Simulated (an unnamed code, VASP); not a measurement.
I in VASP and in the unnamed code

Contents of INCAR:

```
ALGO = Normal
EDIFF = 1E-7
EDIFFG = -0.02
ENCUT = 600
GGA = PS
IBRION = 2
ISIF = 3
ISMEAR = -1
IVDW = 12
LASPH = True
LCHARG = False
LREAL = False
LWAVE = False
NELM = 100
NSW = 80
PREC = Accurate
SIGMA = 0.05
```

Contents of KPOINTS:

```
k-points
0
Gamma
  9 9 9
```

Contents of POSCAR:

```
I
1.0
    0.0000000000      2.3656004428      3.9098401324
    2.1922454667      0.0000000000      3.9098401324
    2.1922454667      2.3656004428      0.0000000000
I
1
Direct
    0.0000000000      0.0000000000      0.0000000000
```

File input.yaml:

```yaml
crystal:
  lattice:
    - [0.0, 2.3656004428, 3.9098401324]
    - [2.1922454667, 0.0, 3.9098401324]
    - [2.1922454667, 2.3656004428, 0.0]
  atoms:
    - { symbol: I, position: [0.0, 0.0, 0.0] }
kpoints:
  mp_grid: { grid: [9, 9, 9] }
scf:
  occupations: { method: fermi_dirac, width: 0.05 }
hamiltonian:
  xc: pbesol
  dispersion: d3bj
  pseudopotentials: { kind: all_electron, lapw: { basis_error: 0.001 } }
output:
  forces: true
  stress: true
relax:
  f_tol: 0.02
  max_steps: 60
  cell: {}
```

Alike in both runs: task relaxation of cell and atoms; functional PBEsol; dispersion D3(BJ); k mesh 9 × 9 × 9; occupations fermi-dirac, width 0.05 eV; no spin polarisation.

```csv
,VASP,unnamed code
version,VASP 6.6.1,unnamed code
potentials or method,"VASP PAW PBE potentials, release 64 (I), cutoff 600 eV","all-electron LAPW, scalar-relativistic"
```

|  | VASP | unnamed code | unnamed code less VASP |
| --- | --- | --- | --- |
| relaxed volume (Å³/atom) | 33.90 | 33.80 | -0.104 |
| relaxed cell length with the largest relative difference (Å) | 4.092 | 4.084 | -0.0082 |

VASP's potentials were made for PBE, not for PBEsol. The unnamed code ran all-electron here, and VASP with PAW potentials.

Spin-orbit coupling is off throughout. Noted on VASP's run: the volume moved by over 15 %. Noted on the unnamed code's run: the volume moved by over 15 %.

Run times:

|  | VASP | unnamed code |
| --- | --- | --- |
| wall time | not given | 61 s |
| run on | 1 core | 1 thread |
| processor | Intel Xeon 6975P-C (Granite Rapids) | Arm Neoverse V1 |
| launch command | `mpirun -np 1 vasp_std > vasp.out` | `dft run input.yaml --threads 1 --pin off --max-ram 3072MiB --backend cpu --events-out ev --progress --plain --runs-dir out` |

Each run was timed once on a shared host, so it is rough. The unnamed code's time covers its whole relaxation, of 9 steps. The unnamed code was a development build.
